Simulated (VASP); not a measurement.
# Li2Pt (P-3m1) in VASP: a series of runs, part 2 of 2

VASP 6.6.1.

## (3) Single point, LDA

This run uses another cell than the first one, of 13.24 Å³/atom.

Input file INCAR:

```
SYSTEM = Li2Pt
  ALGO = Normal
  EDIFF = 1E-6
  ENCUT = 750
  GGA = CA
  GGA_COMPAT = .False.
  ISIF = 2
  ISMEAR = 0
  LASPH = .True.
  LCHARG = .False.
  LREAL = .False.
  LWAVE = .False.
  NBANDS = 15
  NELM = 120
  PREC = Accurate
  SIGMA = 0.1
```

Input file KPOINTS:

```
k-points
0
Gamma
  9 9 5
  0 0 0
```

Input file POSCAR:

```
Li2Pt
1.0
    2.6772419458      0.0000000000      0.0000000000
   -1.3386209729      2.3185595372      0.0000000000
    0.0000000000      0.0000000000      6.3997919719
Pt Li
1 2
Direct
    0.0000000000      0.0000000000      0.0000000000
    0.3333333333      0.6666666667      0.3135703955
    0.6666666667      0.3333333333      0.6864296045
```

Potentials or basis: VASP PAW LDA potentials, release 64 (Pt, Li_sv).

On the command line:

```
cat potpaw_LDA.64/Pt/POTCAR potpaw_LDA.64/Li_sv/POTCAR > POTCAR
mpirun -np 1 vasp_std > vasp.out
```

OUTCAR:

```text
SYSTEM = Li2Pt
   EDIFF = 1E-6
   ENCUT = 750
   GGA = CA
   ISIF = 2
   ISMEAR = 0
   LASPH = .True.
   LREAL = .False.
   NELM = 120
   PREC = Accurate

 ion  position               nearest neighbor table
   1  0.000  0.000  0.000-   2 2.53   3 2.53   3 2.53   2 2.53   3 2.53   2 2.53
   2  0.333  0.667  0.314-   1 2.53   1 2.53   1 2.53
   3  0.667  0.333  0.686-   1 2.53   1 2.53   1 2.53

  LATTYP: Found a hexagonal cell.
 ALAT       =     2.6772419458
 C/A-ratio  =     2.3904421421

  Lattice vectors:

 A1 = (   2.6772419458,   0.0000000000,   0.0000000000)
 A2 = (  -1.3386209729,   2.3185595372,   0.0000000000)
 A3 = (   0.0000000000,   0.0000000000,   6.3997919719)

Analysis of symmetry for initial positions (statically):
=====================================================================
 Subroutine PRICEL returns:
 Original cell was already a primitive cell.

 Routine SETGRP: Setting up the symmetry group for a
 hexagonal supercell.

 Subroutine GETGRP returns: Found 12 space group operations
 (whereof 12 operations were pure point group operations)
 out of a pool of 24 trial point group operations.

The static configuration has the point symmetry D_3d.

Analysis of symmetry for dynamics (positions and initial velocities):
=====================================================================
 Subroutine PRICEL returns:
 Original cell was already a primitive cell.

 Routine SETGRP: Setting up the symmetry group for a
 hexagonal supercell.

 Subroutine GETGRP returns: Found 12 space group operations
 (whereof 12 operations were pure point group operations)
 out of a pool of 24 trial point group operations.

The dynamic configuration has the point symmetry D_3d.

 Subroutine INISYM returns: Found 12 space group operations
 (whereof 12 operations are pure point group operations),
 and found     1 'primitive' translations

----------------------------------------------------------------------------------------

                                     Primitive cell

  volume of cell :      39.7257

  direct lattice vectors                    reciprocal lattice vectors
     2.677241946  0.000000000  0.000000000     0.373518726  0.215651137  0.000000000
    -1.338620973  2.318559537  0.000000000     0.000000000  0.431302274  0.000000000
     0.000000000  0.000000000  6.399791972     0.000000000  0.000000000  0.156255079

  length of vectors
     2.677241946  2.677241946  6.399791972     0.431302274  0.431302274  0.156255079

  position of ions in fractional coordinates (direct lattice)
     0.000000000  0.000000000  0.000000000
     0.333333333  0.666666667  0.313570396
     0.666666667  0.333333333  0.686429604

  ion indices of the primitive-cell ions
   primitive index   ion index
                 1           1
                 2           2
                 3           3

----------------------------------------------------------------------------------------

 KPOINTS: k-points

Automatic generation of k-mesh.
 Grid dimensions read from file:
 generate k-points for:    9    9    5

 Generating k-lattice:

[... 43 lines left out ...]
   k-points           NKPTS =     50   k-points in BZ     NKDIM =     50   number of bands    NBANDS=     15
   number of dos      NEDOS =    301   number of ions     NIONS =      3
   total plane-waves  NPLWV =  34560
   dimension x,y,z NGX =    24 NGY =   24 NGZ =   60
   dimension x,y,z NGXF=    48 NGYF=   48 NGZF=  120
   ions per type =               1   2
   NGX,Y,Z   is equivalent  to a cutoff of  14.90, 14.90, 15.59 a.u.
   NGXF,Y,Z  is equivalent  to a cutoff of  29.81, 29.81, 31.17 a.u.
 SYSTEM =  Li2Pt
   PREC   = accura    normal or accurate (medium, high low for compatibility)
   ISTART =      0    job   : 0-new  1-cont  2-samecut
   ICHARG =      2    charge: 1-file 2-atom 10-const
   ISPIN  =      1    spin polarized calculation?
   LNONCOLLINEAR =      F non collinear calculations
   LSORBIT =      F    spin-orbit coupling
   LASPH  =      T    aspherical Exc in radial PAW
   ENCUT  =  750.0 eV  55.12 Ry    7.42 a.u.   5.98  5.98 14.29*2*pi/ulx,y,z
   NELM   =    120;   NELMIN=  2; NELMDL= -5     # of ELM steps
   EDIFF  = 0.1E-05   stopping-criterion for ELM
   LREAL  =      F    real-space projection
   EDIFFG = 0.1E-04   stopping-criterion for IOM
   NSW    =      0    number of steps for IOM
   IBRION =     -1    ionic relax: 0-MD 1-quasi-New 2-CG
   NFREE  =      0    steps in history (QN), initial steepest desc. (CG)
   ISIF   =      2    stress and relaxation
   ISYM   =      2    0-nonsym 1-usesym 2-fastsym
   POTIM  = 0.5000    time-step for ionic-motion
   TEBEG  =    0.0;   TEEND  =   0.0 temperature during run
   PSTRESS=    0.0 pullay stress
   NELECT =      16.0000    total number of electrons
   NUPDOWN=      -1.0000    fix difference up-down
   EMIN   =  10.00;   EMAX   =-10.00  energy-range for DOS
   EFERMI =   0.00;   METHOD = LEGACY
   ISMEAR =     0;   SIGMA  =   0.10  broadening in eV -4-tet -1-fermi 0-gaus
   EFERMI_NEDOS =   21; number of points for ismear=-14 and -15
   IALGO  =     38    algorithm
   IMIX   =      4    mixing-type and parameters
     AMIX     =   0.40;   BMIX     =  1.00
     AMIX_MAG =   1.60;   BMIX_MAG =  1.00
  volume/ion in A,a.u.               =      13.24        89.36
  Fermi-wavevector in a.u.,A,eV,Ry     =   1.208994  2.284668 19.887189  1.461667
  Thomas-Fermi vector in A             =   2.344585
   LORBIT       =      0    0 simple, 1 ext, 2 COOP (PROOUT), +10 PAW based schemes
   GGA     = CA    functional components
   LHFCALC =     F    Hartree Fock is set to
   AEXX    =    0.0000 exact exchange contribution
   IVDW    =     0    specifies the selected vdW correction
   LEPSILON=     F    determine dielectric tensor
   LRPA    =     F    only Hartree local field effects (RPA)
 non-spin polarized calculation
 Gauss-broadening in eV      SIGMA  =   0.10
  energy-cutoff  :      750.00
  volume of cell :       39.73
 maximum number of plane-waves:      1881
   NGX = 11   NGY = 11   NGZ = 29

 number of electron      15.9999994 magnetization

 Free energy of the ion-electron system (eV)
  ---------------------------------------------------
  ext. energy  EPLUGINS =         0.00000000
  ---------------------------------------------------
  free energy    TOTEN  =       -12.80895719 eV

  energy without entropy =      -12.80594286  energy(sigma->0) =      -12.80745003

 E-fermi :   5.7201     XC(G=0): -10.4205

 val. band max:        5.7071194864   @ k =   0.3333   0.1111   0.4000
 cond. band min:       5.8623256382   @ k =  -0.1111   0.4444   0.2000
 fundamental gap:      0.1552061518
 Fermi energy:         5.7200548358

 k-point     1 :       0.0000    0.0000    0.0000
  band No.  band energies     occupation
      1     -39.1481      2.00000
      2     -39.1216      2.00000
      3      -3.1922      2.00000
      4       0.7894      2.00000
      5       1.8491      2.00000
      6       1.8491      2.00000
      7       3.7705      2.00000
      8       3.9501      2.00000
      9       4.5060      2.00000
     10       4.5060      2.00000
     11      13.2682      0.00000
     12      17.1129      0.00000
     13      21.2876      0.00000
     14      22.6378      0.00000
[... 401 lines left out ...]
      2     -39.0885      2.00000
      3      -0.6015      2.00000
      4       1.0340      2.00000
      5       1.1757      2.00000
      6       1.8256      2.00000
      7       3.6964      2.00000
      8       4.5964      2.00000
      9       5.0356      2.00000
     10       8.0727      0.00000
     11      13.0528      0.00000
     12      15.1749      0.00000
     13      16.5825      0.00000
     14      17.5240      0.00000
     15      19.5372      0.00000

 [... further k-points ...]

------------------------ aborting loop because EDIFF is reached ----------------------------------------

  FORCE on cell =-STRESS in cart. coord.  units (eV):
  Direction    XX          YY          ZZ          XY          YZ          ZX
  --------------------------------------------------------------------------------------
  -------------------------------------------------------------------------------------
  Total        1.2895520      1.2895520      1.2294412      0.0000000      0.0000000      0.0000000
  in kB       52.0089063     52.0089063     49.5845770      0.0000000      0.0000000      0.0000000
  external PRESSURE =      51.2007966 kB  Pullay stress =       0.0000000 kB

 VOLUME and BASIS-vectors are now :
 -----------------------------------------------------------------------------
  energy-cutoff  :      750.00
  volume of cell :       39.73
      direct lattice vectors                 reciprocal lattice vectors
     2.677241946  0.000000000  0.000000000     0.373518726  0.215651137  0.000000000
    -1.338620973  2.318559537  0.000000000     0.000000000  0.431302274  0.000000000
     0.000000000  0.000000000  6.399791972     0.000000000  0.000000000  0.156255079

 POSITION                                       TOTAL-FORCE (eV/Angst)
 -----------------------------------------------------------------------------------
      0.00000      0.00000      0.00000        -0.000000      0.000000      0.000000
     -0.00000      1.54571      2.00679         0.000000     -0.000000      0.009724
      1.33862      0.77285      4.39301        -0.000000      0.000000     -0.009724
 -----------------------------------------------------------------------------------
    total drift:                                0.000000      0.000000      0.000000

  FREE ENERGIE OF THE ION-ELECTRON SYSTEM (eV)
  ---------------------------------------------------
  free  energy   TOTEN  =       -12.8089571884 eV

  energy  without entropy=      -12.8059428645  energy(sigma->0) =      -12.80745003
```

OSZICAR:

```text
N       E                     dE             d eps       ncg     rms          rms(c)
DAV:   1     0.935771789088E+02    0.93577E+02   -0.89238E+03  1500   0.142E+03
DAV:   2    -0.588853699478E+01   -0.99466E+02   -0.89792E+02  1745   0.286E+02
DAV:   3    -0.138768723256E+02   -0.79883E+01   -0.78568E+01  2832   0.546E+01
DAV:   4    -0.140314555109E+02   -0.15458E+00   -0.15450E+00  1789   0.102E+01
DAV:   5    -0.140342725622E+02   -0.28171E-02   -0.28168E-02  2258   0.111E+00    0.113E+01
DAV:   6    -0.133380154283E+02    0.69626E+00   -0.56665E+00  1899   0.176E+01    0.747E+00
DAV:   7    -0.128509292061E+02    0.48709E+00   -0.11791E+00  1766   0.692E+00    0.222E+00
DAV:   8    -0.128146970109E+02    0.36232E-01   -0.42860E-02  1984   0.159E+00    0.746E-01
DAV:   9    -0.128098031174E+02    0.48939E-02   -0.45186E-03  2010   0.493E-01    0.224E-01
DAV:  10    -0.128089713005E+02    0.83182E-03   -0.87996E-04  1927   0.190E-01    0.405E-02
DAV:  11    -0.128089570969E+02    0.14204E-04   -0.52002E-05  2091   0.491E-02    0.150E-02
DAV:  12    -0.128089571884E+02   -0.91577E-07   -0.37954E-06  1991   0.118E-02
   1 F= -.12808957E+02 E0= -.12807450E+02  d E =-.301432E-02
```

Wall time 22 s (1 thread of Intel Xeon (Emerald Rapids), shared host); peak memory 0.19 GiB.

What came out:

- Free energy: -12.8090 eV
- Pressure: 5.1 GPa
- Largest force: 0.010 eV/Å
- Band gap on the k mesh: zero (bands 8 and 9 overlap by 4.40 eV)

Forces in eV/Å, atoms in the order of the input:
```
Pt   0.000  0.000  0.000
Li   0.000  0.000  0.010
Li   0.000  0.000 -0.010
```

Levels at points of the mesh, in eV from the Fermi level:
| k point | band 5 | band 6 | band 7 | band 8 | band 9 | band 10 | band 11 | band 12 |
| --- | --- | --- | --- | --- | --- | --- | --- | --- |
| (0.00, 0.00, 0.00) | -3.87 | -3.87 | -1.95 | -1.77 | -1.21 | -1.21 | 7.55 | 11.39 |

Caveat: the cell stands under pressure; spin-orbit coupling is left out, which moves the levels of the heavy elements.

The gap in the log of VASP goes by the Fermi energy; the results here count the filled bands.